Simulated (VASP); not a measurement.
Here is a VASP 6.6.1 calculation.

File INCAR:

```
SYSTEM = Ag
ALGO = Normal
EDIFF = 1E-6
ENCUT = 500
GGA = PE
GGA_COMPAT = .False.
ISIF = 2
ISMEAR = -1
LASPH = .True.
LCHARG = .False.
LREAL = .False.
LWAVE = .False.
NBANDS = 18
NELM = 120
PREC = Accurate
SIGMA = 0.1
```

Contents of KPOINTS:

```
k-points
0
Gamma
  16 16 8
  0 0 0
```

The input POSCAR:

```
Ag
1.0
   -2.0349784638      1.6725136435      1.4934711015
    1.6725136435     -2.0349784638      1.4934711015
    3.8735042683      3.8735042683     -2.1573260839
Ag
2
Direct
    0.9581320990      0.0418679010      1.0000000000
    0.7918679010      0.2081320990      0.5000000000
```

Potentials or basis: VASP PAW PBE potentials, release 64 (Ag).

Command:

```sh
$ cat potpaw_PBE.64/Ag/POTCAR > POTCAR
$ mpirun -np 1 vasp_std > vasp.out
```

**Question.** What does it give for the largest force?

**Answer.** 0.003 eV/Å.

**Question.** Predict the band gap on the k mesh.

**Answer.** Zero (bands 11 and 12 overlap by 6.56 eV).

**Question.** Estimate the pressure.

**Answer.** -7.3 GPa.

Stress tensor (GPa, compression positive):
```
-7.36 -0.28 -0.03
-0.28 -7.36 -0.03
-0.03 -0.03 -7.12
```

Caveat: the cell stands under tension.

The PBE single point behind this (2 atoms in its input) took 3.2 min of wall time on one MPI rank of virtual AMD Turin. The host was shared, so the time is rough.
